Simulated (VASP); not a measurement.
Here is a VASP 6.6.1 calculation.

Contents of INCAR:

```
SYSTEM = Al32O
PREC = Accurate ; ENCUT = 520
EDIFF = 1E-6 ; ISMEAR = -1
SIGMA = 0.05 ; LREAL = Auto
LASPH = .TRUE. ; NELM = 60
ALGO = Normal ; ISIF = 2
LWAVE = .FALSE. ; LCHARG = .TRUE.
GGA = CA ; LELF = .TRUE.
LVHAR = .TRUE. ; NBANDS = 73
```

File KPOINTS:

```
Automatic mesh
0
G
  3 3 3
  0 0 0
```

File POSCAR:

```
Al32O
1.0
    8.1000000000      0.0000000000      0.0000000000
    0.0000000000      8.1000000000      0.0000000000
    0.0000000000      0.0000000000      8.1000000000
Al O
32 1
Direct
    0.4994219753     -0.0009420988      0.0027693827
    0.7512964198      0.2509254321      0.0027006173
    0.7512255556     -0.0009128395      0.2467344444
    0.0033922222      0.0001135802      0.0028306173
    0.2471925926      0.2498434568      0.0028976543
    0.5004095062      0.5030409877      0.0028441975
    0.7501464198      0.7468302469      0.0028997531
    0.2472466667      0.0001017284      0.2466887654
    0.4994739506      0.2508303704      0.2466539506
    0.7501196296      0.5030554321      0.2466840741
    0.4906748148     -0.0095458025      0.4903935802
    0.7598404938      0.2596690123      0.4901787654
    0.7596966667     -0.0096286420      0.7594562963
    0.0018090123      0.5014486420      0.0012837037
    0.2488296296      0.7485097531      0.0012462963
    0.0033430864      0.2498080247      0.2467517284
    0.2488019753      0.5014387654      0.2482980247
    0.5004134568      0.7469550617      0.2467448148
    0.0033900000     -0.0008882716      0.4988937037
    0.2474181481      0.2509303704      0.4987956790
    0.4994314815      0.5030370370      0.4988513580
    0.7512653086      0.7470334568      0.4988281481
    0.2473702469     -0.0009628395      0.7506919753
    0.4907940741      0.2593534568      0.7592518519
    0.7512630864      0.5030146914      0.7506744444
    0.0018109877      0.7484820988      0.2482904938
    0.0033869136      0.5030362963      0.4999614815
    0.2472039506      0.7468425926      0.4999227160
    0.0034455556      0.2508261728      0.7506125926
    0.2472274074      0.5030586420      0.7496688889
    0.4994696296      0.7469039506      0.7506246914
    0.0033530864      0.7469558025      0.7496555556
    0.6254437037      0.1250418519      0.6247056790
```

Potentials or basis: VASP PAW LDA potentials, release 64 (Al, O).

Command:

```console
$ cat potpaw_LDA.64/Al/POTCAR potpaw_LDA.64/O/POTCAR > POTCAR
$ mpirun -np 1 vasp_std > vasp.out
```

Task: Predict the pressure.

Result: -2.5 GPa.

Task: Predict the band gap on the k mesh.

Result: Zero (bands 51 and 52 overlap by 0.36 eV).

Forces on the atoms (eV/Å):
```
Al   0.002  0.002 -0.006
Al  -0.002 -0.003 -0.005
Al  -0.002  0.001  0.006
Al  -0.003  0.003 -0.002
Al   0.005 -0.004 -0.004
Al   0.003 -0.004 -0.005
Al  -0.003  0.003 -0.003
Al   0.003  0.004  0.003
Al   0.001 -0.001  0.007
Al  -0.002 -0.002  0.002
Al  -0.011 -0.013 -0.017
Al   0.014  0.010 -0.012
Al   0.017 -0.011  0.009
Al  -0.002 -0.001 -0.002
Al   0.002  0.001 -0.001
Al  -0.002 -0.002  0.002
Al   0.002 -0.001  0.002
Al   0.003  0.002  0.002
Al  -0.006  0.001  0.002
Al   0.004 -0.003  0.002
Al   0.002 -0.006  0.002
Al  -0.002  0.005  0.002
Al   0.005  0.002 -0.002
Al  -0.017  0.021  0.018
Al  -0.003 -0.006 -0.001
Al  -0.002  0.002  0.002
Al  -0.002 -0.002  0.002
Al   0.003  0.003  0.003
Al  -0.007 -0.001 -0.001
Al   0.005 -0.004 -0.004
Al   0.000  0.006  0.000
Al  -0.002  0.002 -0.003
O   -0.003 -0.006  0.002
```

Cost: the LDA single point behind this (33 atoms in its input) took 18 min (wall time) on one MPI rank of Intel Xeon (Emerald Rapids). The host was shared with other jobs, which can slow a run.
